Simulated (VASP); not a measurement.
# MgS (Fm-3m) in VASP: a series of runs

Runs on MgS. Level: PBE. Tasks: single point.

Program: VASP 6.6.1. These are calculated values, not measurements. Logs are shortened: lines on timing, memory, paths and dates and some standing lists are left out, and cuts for length are marked.

## Step 1: The cell of the first run

The structure is cubic, space group Fm-3m (No. 225). Conventional cell: a = 5.203 Å, b = 5.203 Å, c = 5.203 Å, α = 90.00°, β = 90.00°, γ = 90.00°. Mg (site symmetry m-3m) has 6 S at 2.60 Å within 3.4 Å. S (site symmetry m-3m) has 6 Mg at 2.60 Å within 3.4 Å.

## Step 2: Single point, PBE

The input, INCAR:

```
SYSTEM = MgS
ALGO = Normal ; EDIFF = 1E-6
ENCUT = 600 ; GGA = PE
GGA_COMPAT = .FALSE. ; ISIF = 2
ISMEAR = -1 ; LASPH = .TRUE.
LCHARG = .FALSE. ; LREAL = .FALSE.
LWAVE = .FALSE. ; NBANDS = 11
NELM = 120 ; PREC = Accurate
SIGMA = 0.02
```

The input, KPOINTS:

```
k-points
0
G
  6 6 6
  0 0 0
```

The input, POSCAR:

```
MgS
1.0
    0.0000000000      2.6016500000      2.6016500000
    2.6016500000      0.0000000000      2.6016500000
    2.6016500000      2.6016500000      0.0000000000
Mg S
1 1
Direct
    0.0000000000      0.0000000000      0.0000000000
    0.5000000000      0.5000000000      0.5000000000
```

Potentials or basis: VASP PAW PBE potentials, release 64 (Mg, S).

Started as:

```
$ cat potpaw_PBE.64/Mg/POTCAR potpaw_PBE.64/S/POTCAR > POTCAR
$ mpirun -np 1 vasp_std > vasp.out
```

OUTCAR:

```text
SYSTEM = MgS
   EDIFF = 1E-6
   ENCUT = 600
   GGA = PE
   ISIF = 2
   ISMEAR = -1
   LASPH = .TRUE.
   LREAL = .FALSE.
   NELM = 120
   PREC = Accurate

 ion  position               nearest neighbor table
   1  0.000  0.000  0.000-   2 2.60   2 2.60   2 2.60   2 2.60   2 2.60   2 2.60
   2  0.500  0.500  0.500-   1 2.60   1 2.60   1 2.60   1 2.60   1 2.60   1 2.60

  LATTYP: Found a face centered cubic cell.
 ALAT       =     5.2033000000

  Lattice vectors:

 A1 = (   0.0000000000,   2.6016500000,   2.6016500000)
 A2 = (   2.6016500000,   0.0000000000,   2.6016500000)
 A3 = (   2.6016500000,   2.6016500000,   0.0000000000)

Analysis of symmetry for initial positions (statically):
=====================================================================
 Subroutine PRICEL returns:
 Original cell was already a primitive cell.

 Routine SETGRP: Setting up the symmetry group for a
 face centered cubic supercell.

 Subroutine GETGRP returns: Found 48 space group operations
 (whereof 48 operations were pure point group operations)
 out of a pool of 48 trial point group operations.

The static configuration has the point symmetry O_h .

Analysis of symmetry for dynamics (positions and initial velocities):
=====================================================================
 Subroutine PRICEL returns:
 Original cell was already a primitive cell.

 Routine SETGRP: Setting up the symmetry group for a
 face centered cubic supercell.

 Subroutine GETGRP returns: Found 48 space group operations
 (whereof 48 operations were pure point group operations)
 out of a pool of 48 trial point group operations.

The dynamic configuration has the point symmetry O_h .

 Subroutine INISYM returns: Found 48 space group operations
 (whereof 48 operations are pure point group operations),
 and found     1 'primitive' translations

----------------------------------------------------------------------------------------

                                     Primitive cell

  volume of cell :      35.2190

  direct lattice vectors                    reciprocal lattice vectors
     0.000000000  2.601650000  2.601650000    -0.192185728  0.192185728  0.192185728
     2.601650000  0.000000000  2.601650000     0.192185728 -0.192185728  0.192185728
     2.601650000  2.601650000  0.000000000     0.192185728  0.192185728 -0.192185728
[... 79 lines left out ...]
   IBRION =     -1    ionic relax: 0-MD 1-quasi-New 2-CG
   NFREE  =      0    steps in history (QN), initial steepest desc. (CG)
   ISIF   =      2    stress and relaxation
   ISYM   =      2    0-nonsym 1-usesym 2-fastsym
   POTIM  = 0.5000    time-step for ionic-motion
   TEBEG  =    0.0;   TEEND  =   0.0 temperature during run
   PSTRESS=    0.0 pullay stress
   NELECT =       8.0000    total number of electrons
   NUPDOWN=      -1.0000    fix difference up-down
   EMIN   =  10.00;   EMAX   =-10.00  energy-range for DOS
   EFERMI =   0.00;   METHOD = LEGACY
   ISMEAR =    -1;   SIGMA  =   0.02  broadening in eV -4-tet -1-fermi 0-gaus
   EFERMI_NEDOS =   21; number of points for ismear=-14 and -15
   IALGO  =     38    algorithm
   IMIX   =      4    mixing-type and parameters
     AMIX     =   0.40;   BMIX     =  1.00
     AMIX_MAG =   1.60;   BMIX_MAG =  1.00
  volume/ion in A,a.u.               =      17.61       118.83
  Fermi-wavevector in a.u.,A,eV,Ry     =   0.998878  1.887606 13.575323  0.997758
  Thomas-Fermi vector in A             =   2.131131
   LORBIT       =      0    0 simple, 1 ext, 2 COOP (PROOUT), +10 PAW based schemes
   GGA     = PE    functional components
   LHFCALC =     F    Hartree Fock is set to
   AEXX    =    0.0000 exact exchange contribution
   IVDW    =     0    specifies the selected vdW correction
   LEPSILON=     F    determine dielectric tensor
   LRPA    =     F    only Hartree local field effects (RPA)
 non-spin polarized calculation
  energy-cutoff  :      600.00
  volume of cell :       35.22
 maximum number of plane-waves:      1211
 NGX is ok and might be reduce to    30

 number of electron       7.9999999 magnetization

 Free energy of the ion-electron system (eV)
  ---------------------------------------------------
  ext. energy  EPLUGINS =         0.00000000
  ---------------------------------------------------
  free energy    TOTEN  =        -8.49958074 eV

  energy without entropy =       -8.49958074  energy(sigma->0) =       -8.49958074

 E-fermi :   4.2093     XC(G=0):  -9.6876

 val. band max:        3.7273253165   @ k =   0.0000   0.0000   0.0000
 cond. band min:       6.5007325617   @ k =   0.5000   0.5000   0.0000
 fundamental gap:      2.7734072452
 Fermi energy:         4.2092701326

 k-point     1 :       0.0000    0.0000    0.0000
  band No.  band energies     occupation
      1      -8.9394      2.00000
      2       3.7273      2.00000
      3       3.7273      2.00000
      4       3.7273      2.00000
      5       7.4367      0.00000
      6      11.6803      0.00000
      7      11.6803      0.00000
      8      11.6803      0.00000
      9      14.0753      0.00000
     10      14.0753      0.00000
     11      16.2644      0.00000
[... 197 lines left out ...]
 k-point    16 :      -0.3333    0.5000    0.1667
  band No.  band energies     occupation
      1      -7.2290      2.00000
      2      -0.0228      2.00000
      3       1.1484      2.00000
      4       1.5146      2.00000
      5       8.1345      0.00000
      6       9.9500      0.00000
      7      12.8850      0.00000
      8      13.5284      0.00000
      9      17.5293      0.00000
     10      18.7650      0.00000
     11      19.1927      0.00000

------------------------ aborting loop because EDIFF is reached ----------------------------------------

  FORCE on cell =-STRESS in cart. coord.  units (eV):
  Direction    XX          YY          ZZ          XY          YZ          ZX
  --------------------------------------------------------------------------------------
  -------------------------------------------------------------------------------------
  Total        0.1998176      0.1998176      0.1998176     -0.0000000     -0.0000000      0.0000000
  in kB        9.0900794      9.0900794      9.0900794     -0.0000000     -0.0000000      0.0000000
  external PRESSURE =       9.0900794 kB  Pullay stress =       0.0000000 kB

 VOLUME and BASIS-vectors are now :
 -----------------------------------------------------------------------------
  energy-cutoff  :      600.00
  volume of cell :       35.22
      direct lattice vectors                 reciprocal lattice vectors
     0.000000000  2.601650000  2.601650000    -0.192185728  0.192185728  0.192185728
     2.601650000  0.000000000  2.601650000     0.192185728 -0.192185728  0.192185728
     2.601650000  2.601650000  0.000000000     0.192185728  0.192185728 -0.192185728

 POSITION                                       TOTAL-FORCE (eV/Angst)
 -----------------------------------------------------------------------------------
      0.00000      0.00000      0.00000        -0.000000      0.000000      0.000000
      2.60165      2.60165      2.60165         0.000000     -0.000000     -0.000000
 -----------------------------------------------------------------------------------
    total drift:                               -0.000000     -0.000000      0.000000

  FREE ENERGIE OF THE ION-ELECTRON SYSTEM (eV)
  ---------------------------------------------------
  free  energy   TOTEN  =        -8.4995807442 eV

  energy  without entropy=       -8.4995807442  energy(sigma->0) =       -8.49958074
```

stdout:

```text
POSCAR found type information on POSCAR MgS
 POSCAR found :  2 types and       2 ions
 scaLAPACK will be used
 LDA part: xc-table for (Slater+PW92), standard interpolation
 POSCAR, INCAR and KPOINTS ok, starting setup
 FFT: planning ... GRIDC
 FFT: planning ... GRID_SOFT
 FFT: planning ... GRID
 WAVECAR not read
 entering main loop
```

Run time: 11 s. Hardware: 1 thread of Intel Xeon 8481C, shared host; peak memory 0.17 GiB.

What came out:

```
Free energy            : -8.4996 eV
Pressure               : 0.9 GPa
Band gap on the k mesh : 2.77 eV (least direct gap 3.71 eV)
``` A hybrid or GW would open this gap; PBE tends to underestimate it.

## Step 3: Single point, PBE

The input, INCAR:

```
SYSTEM = MgS
  PREC = Accurate
  ENCUT = 600
  EDIFF = 1E-6
  ISMEAR = -1
  SIGMA = 0.02
  LREAL = .FALSE.
  LASPH = .TRUE.
  NELM = 120
  ALGO = Normal
  ISIF = 2
  LWAVE = .FALSE.
  LCHARG = .FALSE.
  GGA = PE
  NBANDS = 11
  GGA_COMPAT = .FALSE.
```

The input, KPOINTS:

```
regular mesh
0
G
  9 9 9
  0 0 0
```

POSCAR is that of step 2.

Potentials or basis: VASP PAW PBE potentials, release 64 (Mg, S).

Started as:

```
$ cat potpaw_PBE.64/Mg/POTCAR potpaw_PBE.64/S/POTCAR > POTCAR
$ mpirun -np 1 vasp_std > vasp.out
```

OUTCAR:

```text
SYSTEM = MgS
   PREC = Accurate
   ENCUT = 600
   EDIFF = 1E-6
   ISMEAR = -1
   LREAL = .FALSE.
   LASPH = .TRUE.
   NELM = 120
   ISIF = 2
   GGA = PE

 ion  position               nearest neighbor table
   1  0.000  0.000  0.000-   2 2.60   2 2.60   2 2.60   2 2.60   2 2.60   2 2.60
   2  0.500  0.500  0.500-   1 2.60   1 2.60   1 2.60   1 2.60   1 2.60   1 2.60

  LATTYP: Found a face centered cubic cell.
 ALAT       =     5.2033000000

  Lattice vectors:

 A1 = (   0.0000000000,   2.6016500000,   2.6016500000)
 A2 = (   2.6016500000,   0.0000000000,   2.6016500000)
 A3 = (   2.6016500000,   2.6016500000,   0.0000000000)

Analysis of symmetry for initial positions (statically):
=====================================================================
 Subroutine PRICEL returns:
 Original cell was already a primitive cell.

 Routine SETGRP: Setting up the symmetry group for a
 face centered cubic supercell.

 Subroutine GETGRP returns: Found 48 space group operations
 (whereof 48 operations were pure point group operations)
 out of a pool of 48 trial point group operations.

The static configuration has the point symmetry O_h .

[... 172 lines left out ...]
      4       3.7248      2.00000
      5       7.4352      0.00000
      6      11.6794      0.00000
      7      11.6794      0.00000
      8      11.6794      0.00000
      9      14.0743      0.00000
     10      14.0743      0.00000
     11      16.2635      0.00000
[... 309 lines left out ...]
 k-point    24 :       0.4444    0.4444    0.0000
  band No.  band energies     occupation
      1      -7.3314      2.00000
      2      -0.3723      2.00000
      3       2.0813      2.00000
      4       2.0813      2.00000
      5       6.6303      0.00000
      6       8.1831      0.00000
      7      15.3720      0.00000
      8      16.4276      0.00000
      9      16.7272      0.00000
     10      16.7272      0.00000
     11      19.9791      0.00000

 [... further k-points ...]

------------------------ aborting loop because EDIFF is reached ----------------------------------------

  FORCE on cell =-STRESS in cart. coord.  units (eV):
  Direction    XX          YY          ZZ          XY          YZ          ZX
  --------------------------------------------------------------------------------------
  -------------------------------------------------------------------------------------
  Total        0.1941686      0.1941686      0.1941686     -0.0000000     -0.0000000      0.0000000
  in kB        8.8330984      8.8330984      8.8330984     -0.0000000     -0.0000000      0.0000000
  external PRESSURE =       8.8330984 kB  Pullay stress =       0.0000000 kB

 VOLUME and BASIS-vectors are now :
 -----------------------------------------------------------------------------
  energy-cutoff  :      600.00
  volume of cell :       35.22
      direct lattice vectors                 reciprocal lattice vectors
     0.000000000  2.601650000  2.601650000    -0.192185728  0.192185728  0.192185728
     2.601650000  0.000000000  2.601650000     0.192185728 -0.192185728  0.192185728
     2.601650000  2.601650000  0.000000000     0.192185728  0.192185728 -0.192185728

 POSITION                                       TOTAL-FORCE (eV/Angst)
 -----------------------------------------------------------------------------------
      0.00000      0.00000      0.00000        -0.000000      0.000000      0.000000
      2.60165      2.60165      2.60165         0.000000     -0.000000     -0.000000
 -----------------------------------------------------------------------------------
    total drift:                               -0.000000     -0.000000      0.000000

  FREE ENERGIE OF THE ION-ELECTRON SYSTEM (eV)
  ---------------------------------------------------
  free  energy   TOTEN  =        -8.5023872305 eV

  energy  without entropy=       -8.5023872305  energy(sigma->0) =       -8.50238723
```

OSZICAR:

```text
N       E                     dE             d eps       ncg     rms          rms(c)
DAV:   1     0.234061676100E+02    0.23406E+02   -0.38618E+03   794   0.670E+02
DAV:   2    -0.746530045052E+01   -0.30871E+02   -0.28634E+02   979   0.103E+02
DAV:   3    -0.889920236168E+01   -0.14339E+01   -0.14317E+01   950   0.241E+01
DAV:   4    -0.890790808402E+01   -0.87057E-02   -0.87050E-02   877   0.224E+00
DAV:   5    -0.890798919922E+01   -0.81115E-04   -0.81115E-04   950   0.219E-01    0.441E+00
DAV:   6    -0.854270696687E+01    0.36528E+00   -0.78985E-01   875   0.350E+00    0.345E+00
DAV:   7    -0.850254733900E+01    0.40160E-01   -0.21599E-01   929   0.202E+00    0.227E+00
DAV:   8    -0.850264239240E+01   -0.95053E-04   -0.14516E-02   833   0.734E-01    0.969E-01
DAV:   9    -0.850237300935E+01    0.26938E-03   -0.73420E-04   866   0.158E-01    0.343E-01
DAV:  10    -0.850239069148E+01   -0.17682E-04   -0.21815E-04   891   0.682E-02    0.441E-02
DAV:  11    -0.850238735903E+01    0.33325E-05   -0.20561E-05   899   0.198E-02    0.201E-02
DAV:  12    -0.850238723054E+01    0.12848E-06   -0.67883E-07   517   0.519E-03
   1 F= -.85023872E+01 E0= -.85023872E+01  d E =-.265302E-10
```

Wall time 16 s (1 thread of Intel Xeon 8481C, shared host); peak memory 0.17 GiB.

Results:

```yaml
Free_energy: -8.5024 eV
Pressure: 0.9 GPa
Band_gap_on_the_k_mesh: 2.91 eV (least direct gap 3.71 eV)
```

Levels at points of the mesh, in eV from the valence-band top:
```
           k point  band 1  band 2  band 3  band 4  band 5  band 6  band 7  band 8
(0.00, 0.00, 0.00)  -12.67    0.00    0.00    0.00    3.71    7.95    7.95    7.95
```

Caveat: an odd mesh through Γ misses points on the zone boundary, where band edges can lie.
